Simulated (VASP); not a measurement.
# ScNb (P-6m2) in VASP: single point with PBE

Aim: the single point of ScNb with PBE.

All numbers are computed with VASP 6.6.1; they aren't measurements. Logs are shortened: lines on timing, memory, paths and dates and some standing lists are left out, and cuts for length are marked.

### 1 The cell of the first run

It takes space group P-6m2 (No. 187, hexagonal). The conventional cell has a = 3.066 Å, b = 3.066 Å, c = 5.072 Å, α = 90.00°, β = 90.00°, γ = 120.00°. Within 4.0 Å of Sc (site symmetry -6m2) lie 6 Sc at 3.07 Å and 6 Nb at 3.09 Å. Within 4.0 Å of Nb (site symmetry -6m2) lie 6 Nb at 3.07 Å and 6 Sc at 3.09 Å.

### 2 Single point, PBE

Input file POSCAR:

```
ScNb
1.0
    3.0656443612      0.0000000000      0.0000000000
   -1.5328221806      2.6549258957      0.0000000000
    0.0000000000      0.0000000000      5.0721940000
Sc Nb
1 1
Direct
    0.0000000000      0.0000000000      0.0000000000
    0.3333333333      0.6666666667      0.5000000000
```

Input file INCAR.step1:

```
ALGO = Normal
EDIFF = 1E-6
ENCUT = 400
GGA = PE
GGA_COMPAT = F
ISIF = 2
ISMEAR = 0
LASPH = T
LCHARG = T
LMAXMIX = 4
LORBIT = 11
LREAL = F
LWAVE = F
NBANDS = 19
NEDOS = 2001
NELM = 120
PREC = Accurate
SIGMA = 0.61
```

Input file KPOINTS.step1:

```
k-points
0
Gamma
  6 6 4
```

Input file INCAR.step2:

```
ALGO = Normal
EDIFF = 1E-6
ENCUT = 400
GGA = PE
GGA_COMPAT = F
ICHARG = 11
ISIF = 2
ISMEAR = -5
LASPH = T
LCHARG = F
LMAXMIX = 4
LORBIT = 11
LREAL = F
LWAVE = F
NEDOS = 2001
NELM = 120
PREC = Accurate
SIGMA = 0.61
```

Input file KPOINTS.step2:

```
k-points
0
Gamma
  9 9 6
```

Potentials or basis: VASP PAW PBE potentials, release 64 (Sc_sv, Nb_sv).

Command:

```
$ cat potpaw_PBE.64/Sc_sv/POTCAR potpaw_PBE.64/Nb_sv/POTCAR > POTCAR
$ cp INCAR.step1 INCAR
$ cp KPOINTS.step1 KPOINTS
$ mpirun -np 1 vasp_std > vasp.out
$ cp INCAR.step2 INCAR
$ cp KPOINTS.step2 KPOINTS
$ mpirun -np 1 vasp_std > vasp.out
```

OUTCAR:

```text
EDIFF = 1E-6
   ENCUT = 400
   GGA = PE
   ICHARG = 11
   ISIF = 2
   ISMEAR = -5
   LASPH = T
   LORBIT = 11
   LREAL = F
   NELM = 120
   PREC = Accurate

 ion  position               nearest neighbor table
   1  0.000  0.000  0.000-   2 3.09   2 3.09   2 3.09   2 3.09   2 3.09   2 3.09
   2  0.333  0.667  0.500-   1 3.09   1 3.09   1 3.09   1 3.09   1 3.09   1 3.09

  LATTYP: Found a hexagonal cell.
 ALAT       =     3.0656443612
 C/A-ratio  =     1.6545278585

  Lattice vectors:

 A1 = (   3.0656443612,   0.0000000000,   0.0000000000)
 A2 = (  -1.5328221806,   2.6549258957,   0.0000000000)
 A3 = (   0.0000000000,   0.0000000000,   5.0721940000)

Analysis of symmetry for initial positions (statically):
=====================================================================
 Subroutine PRICEL returns:
 Original cell was already a primitive cell.

 Routine SETGRP: Setting up the symmetry group for a
 hexagonal supercell.

 Subroutine GETGRP returns: Found 12 space group operations
 (whereof 12 operations were pure point group operations)
 out of a pool of 24 trial point group operations.

The static configuration has the point symmetry D_3h.

Analysis of symmetry for dynamics (positions and initial velocities):
=====================================================================
 Subroutine PRICEL returns:
 Original cell was already a primitive cell.

 Routine SETGRP: Setting up the symmetry group for a
 hexagonal supercell.

 Subroutine GETGRP returns: Found 12 space group operations
 (whereof 12 operations were pure point group operations)
 out of a pool of 24 trial point group operations.

The dynamic configuration has the point symmetry D_3h.

 Subroutine INISYM returns: Found 12 space group operations
 (whereof 12 operations are pure point group operations),
 and found     1 'primitive' translations

----------------------------------------------------------------------------------------

                                     Primitive cell

  volume of cell :      41.2829

  direct lattice vectors                    reciprocal lattice vectors
     3.065644361  0.000000000  0.000000000     0.326195697  0.188329174  0.000000000
    -1.532822181  2.654925896  0.000000000     0.000000000  0.376658347  0.000000000
     0.000000000  0.000000000  5.072194000     0.000000000  0.000000000  0.197153342

  length of vectors
     3.065644361  3.065644361  5.072194000     0.376658347  0.376658347  0.197153342

  position of ions in fractional coordinates (direct lattice)
     0.000000000  0.000000000  0.000000000
     0.333333333  0.666666667  0.500000000

  ion indices of the primitive-cell ions
   primitive index   ion index
                 1           1
                 2           2

----------------------------------------------------------------------------------------

 KPOINTS: k-points

Automatic generation of k-mesh.
 Grid dimensions read from file:
 generate k-points for:    9    9    6

 Generating k-lattice:

  Cartesian coordinates                     Fractional coordinates (reciprocal lattice)
     0.036243966  0.020925464  0.000000000     0.111111111 -0.000000000  0.000000000
     0.000000000  0.041850927  0.000000000     0.000000000  0.111111111  0.000000000
     0.000000000  0.000000000  0.032858890     0.000000000  0.000000000  0.166666667

  Length of vectors
     0.041850927  0.041850927  0.032858890

  Shift w.r.t. Gamma in fractional coordinates (k-lattice)
     0.000000000  0.000000000  0.000000000

 TETIRR: Found    492 inequivalent tetrahedra from     2916

 Subroutine IBZKPT returns following result:
 ===========================================

 Found     48 irreducible k-points:

 Following reciprocal coordinates:
            Coordinates               Weight
  0.000000  0.000000  0.000000      1.000000
  0.111111 -0.000000  0.000000      6.000000
  0.222222 -0.000000  0.000000      6.000000
  0.333333 -0.000000  0.000000      6.000000
  0.444444 -0.000000  0.000000      6.000000
  0.111111  0.111111  0.000000      6.000000
[... 16 lines left out ...]
  0.333333  0.222222  0.166667     24.000000
  0.333333  0.333333  0.166667      4.000000
 [... further k-points ...]
   k-points           NKPTS =     48   k-points in BZ     NKDIM =     48   number of bands    NBANDS=     16
   number of dos      NEDOS =   2001   number of ions     NIONS =      2
   total plane-waves  NPLWV =  14400
   dimension x,y,z NGX =    20 NGY =   20 NGZ =   36
   dimension x,y,z NGXF=    40 NGYF=   40 NGZF=   72
   ions per type =               1   1
   NGX,Y,Z   is equivalent  to a cutoff of  10.85, 10.85, 11.80 a.u.
   NGXF,Y,Z  is equivalent  to a cutoff of  21.69, 21.69, 23.60 a.u.
 SYSTEM =  unknown system
   PREC   = accura    normal or accurate (medium, high low for compatibility)
   ISTART =      0    job   : 0-new  1-cont  2-samecut
   ICHARG =     11    charge: 1-file 2-atom 10-const
   ISPIN  =      1    spin polarized calculation?
   LNONCOLLINEAR =      F non collinear calculations
   LSORBIT =      F    spin-orbit coupling
   LASPH  =      T    aspherical Exc in radial PAW
   ENCUT  =  400.0 eV  29.40 Ry    5.42 a.u.   5.00  5.00  8.27*2*pi/ulx,y,z
   NELM   =    120;   NELMIN=  2; NELMDL=  0     # of ELM steps
   EDIFF  = 0.1E-05   stopping-criterion for ELM
   LREAL  =      F    real-space projection
   EDIFFG = 0.1E-04   stopping-criterion for IOM
   NSW    =      0    number of steps for IOM
   IBRION =     -1    ionic relax: 0-MD 1-quasi-New 2-CG
   NFREE  =      0    steps in history (QN), initial steepest desc. (CG)
   ISIF   =      2    stress and relaxation
   ISYM   =      2    0-nonsym 1-usesym 2-fastsym
   POTIM  = 0.5000    time-step for ionic-motion
   TEBEG  =    0.0;   TEEND  =   0.0 temperature during run
   PSTRESS=    0.0 pullay stress
   NELECT =      24.0000    total number of electrons
   NUPDOWN=      -1.0000    fix difference up-down
   EMIN   =  10.00;   EMAX   =-10.00  energy-range for DOS
   EFERMI =   0.00;   METHOD = LEGACY
   ISMEAR =    -5;   SIGMA  =   0.61  broadening in eV -4-tet -1-fermi 0-gaus
   EFERMI_NEDOS =   21; number of points for ismear=-14 and -15
   IALGO  =     38    algorithm
   IMIX   =      4    mixing-type and parameters
     AMIX     =   0.40;   BMIX     =  1.00
     AMIX_MAG =   1.60;   BMIX_MAG =  1.00
  volume/ion in A,a.u.               =      20.64       139.30
  Fermi-wavevector in a.u.,A,eV,Ry     =   1.366329  2.581987 25.400097  1.866854
  Thomas-Fermi vector in A             =   2.492479
   LORBIT       =     11    0 simple, 1 ext, 2 COOP (PROOUT), +10 PAW based schemes
   GGA     = PE    functional components
   LHFCALC =     F    Hartree Fock is set to
   AEXX    =    0.0000 exact exchange contribution
   IVDW    =     0    specifies the selected vdW correction
   LEPSILON=     F    determine dielectric tensor
   LRPA    =     F    only Hartree local field effects (RPA)
 non-spin polarized calculation
 Fermi weights with tetrahedron method with Bloechl corrections
  energy-cutoff  :      400.00
  volume of cell :       41.28
 maximum number of plane-waves:       768
 NGX is ok and might be reduce to    20

 number of electron      24.0000007 magnetization

 Free energy of the ion-electron system (eV)
  ---------------------------------------------------
  ext. energy  EPLUGINS =         0.00000000
  ---------------------------------------------------
  free energy    TOTEN  =       -16.06028074 eV

  energy without entropy =      -16.06028074  energy(sigma->0) =      -16.06028074

 E-fermi :   7.2155     XC(G=0): -11.2097

 val. band max:        7.1626278260   @ k =   0.2222  -0.0000   0.5000
 cond. band min:       7.1270458949   @ k =   0.2222   0.1111   0.5000
 fundamental gap:     -0.0355819310
 Fermi energy:         7.2155330837

 k-point     1 :       0.0000    0.0000    0.0000
  band No.  band energies     occupation
      1     -47.4648      2.00000
      2     -41.7741      2.00000
      3     -23.6057      2.00000
      4     -23.1135      2.00000
      5     -23.1135      2.00000
      6     -20.3653      2.00000
[... 8 lines left out ...]
     15       9.3039      0.00000
     16       9.3135      0.00000

 k-point     2 :       0.1111   -0.0000    0.0000
  band No.  band energies     occupation
      1     -47.4542      2.00000
      2     -41.7643      2.00000
      3     -23.5895      2.00000
      4     -23.1982      2.00000
      5     -23.1331      2.00000
      6     -20.3606      2.00000
[... 8 lines left out ...]
     15       9.1229      0.00000
     16       9.2774      0.00000

 k-point     3 :       0.2222   -0.0000    0.0000
  band No.  band energies     occupation
      1     -47.4271      2.00000
      2     -41.7390      2.00000
      3     -23.5482      2.00000
      4     -23.4081      2.00000
      5     -23.1824      2.00000
      6     -20.3907      2.00000
[... 8 lines left out ...]
     15       8.8641      0.00000
     16       9.0478      0.00000

 k-point     4 :       0.3333   -0.0000    0.0000
  band No.  band energies     occupation
      1     -47.3962      2.00000
      2     -41.7101      2.00000
      3     -23.6401      2.00000
      4     -23.5009      2.00000
      5     -23.2377      2.00000
      6     -20.5765      2.00000
[... 8 lines left out ...]
     15       8.4365      0.00000
     16      10.3842      0.00000

 k-point     5 :       0.4444   -0.0000    0.0000
  band No.  band energies     occupation
      1     -47.3759      2.00000
      2     -41.6910      2.00000
      3     -23.7881      2.00000
      4     -23.4697      2.00000
      5     -23.2734      2.00000
      6     -20.6951      2.00000
[... 8 lines left out ...]
     15       8.7272      0.00000
     16      11.4824      0.00000

 k-point     6 :       0.1111    0.1111    0.0000
  band No.  band energies     occupation
      1     -47.4353      2.00000
      2     -41.7468      2.00000
      3     -23.5608      2.00000
      4     -23.3376      2.00000
      5     -23.1755      2.00000
      6     -20.3521      2.00000
[... 8 lines left out ...]
     15       8.7827      0.00000
     16       9.1564      0.00000
[... 267 lines left out ...]
 k-point    21 :       0.4444    0.1111    0.1667
  band No.  band energies     occupation
      1     -47.3705      2.00000
      2     -41.6860      2.00000
      3     -23.7844      2.00000
      4     -23.4640      2.00000
      5     -23.3313      2.00000
      6     -20.6859      2.00000
[... 8 lines left out ...]
     15       8.8671      0.00000
     16      11.1861      0.00000

 k-point    22 :       0.2222    0.2222    0.1667
  band No.  band energies     occupation
      1     -47.3825      2.00000
      2     -41.6975      2.00000
      3     -23.6532      2.00000
      4     -23.4810      2.00000
      5     -23.3567      2.00000
      6     -20.5815      2.00000
[... 8 lines left out ...]
     15       8.5104      0.00000
     16      10.1408      0.00000

 k-point    23 :       0.3333    0.2222    0.1667
  band No.  band energies     occupation
      1     -47.3670      2.00000
      2     -41.6828      2.00000
      3     -23.7054      2.00000
      4     -23.4592      2.00000
      5     -23.4485      2.00000
      6     -20.6221      2.00000
[... 8 lines left out ...]
     15       8.8743      0.00000
     16      10.7412      0.00000

 k-point    24 :       0.3333    0.3333    0.1667
  band No.  band energies     occupation
      1     -47.3616      2.00000
      2     -41.6779      2.00000
      3     -23.6053      2.00000
      4     -23.6011      2.00000
      5     -23.4515      2.00000
      6     -20.5415      2.00000
[... 8 lines left out ...]
     15       8.9882      0.00000
     16      10.8046      0.00000

 [... further k-points ...]

------------------------ aborting loop because EDIFF is reached ----------------------------------------

  FORCE on cell =-STRESS in cart. coord.  units (eV):
  Direction    XX          YY          ZZ          XY          YZ          ZX
  --------------------------------------------------------------------------------------
  -------------------------------------------------------------------------------------
  Total       -1.0049045     -1.0049045     -0.0454561      0.0000000      0.0000000      0.0000000
  in kB      -39.0000654    -39.0000654     -1.7641394      0.0000000      0.0000000      0.0000000
  external PRESSURE =     -26.5880901 kB  Pullay stress =       0.0000000 kB

 VOLUME and BASIS-vectors are now :
 -----------------------------------------------------------------------------
  energy-cutoff  :      400.00
  volume of cell :       41.28
      direct lattice vectors                 reciprocal lattice vectors
     3.065644361  0.000000000  0.000000000     0.326195697  0.188329174  0.000000000
    -1.532822181  2.654925896  0.000000000     0.000000000  0.376658347  0.000000000
     0.000000000  0.000000000  5.072194000     0.000000000  0.000000000  0.197153342

 POSITION                                       TOTAL-FORCE (eV/Angst)
 -----------------------------------------------------------------------------------
      0.00000      0.00000      0.00000         0.000000     -0.000000      0.000000
     -0.00000      1.76995      2.53610        -0.000000      0.000000      0.000000
 -----------------------------------------------------------------------------------
    total drift:                                0.001807     -0.001043     -0.000000

  FREE ENERGIE OF THE ION-ELECTRON SYSTEM (eV)
  ---------------------------------------------------
  free  energy   TOTEN  =       -16.0602807440 eV

  energy  without entropy=      -16.0602807440  energy(sigma->0) =      -16.06028074

 total charge

# of ion       s       p       d       tot
------------------------------------------
    1        2.293   6.148   1.081   9.522
    2        2.214   5.981   2.396  10.590
--------------------------------------------------
tot          4.507  12.129   3.477  20.113
```

It took 27 s on 1 thread of Intel Xeon (Emerald Rapids), shared host; peak memory 0.15 GiB.

What came out:

- Valence electrons inside the program's atomic spheres: Sc 9.52; Nb 10.59

Caveat: the k points lie up to 0.39 Å⁻¹ apart; so wide a smearing shifts energies and pressures.
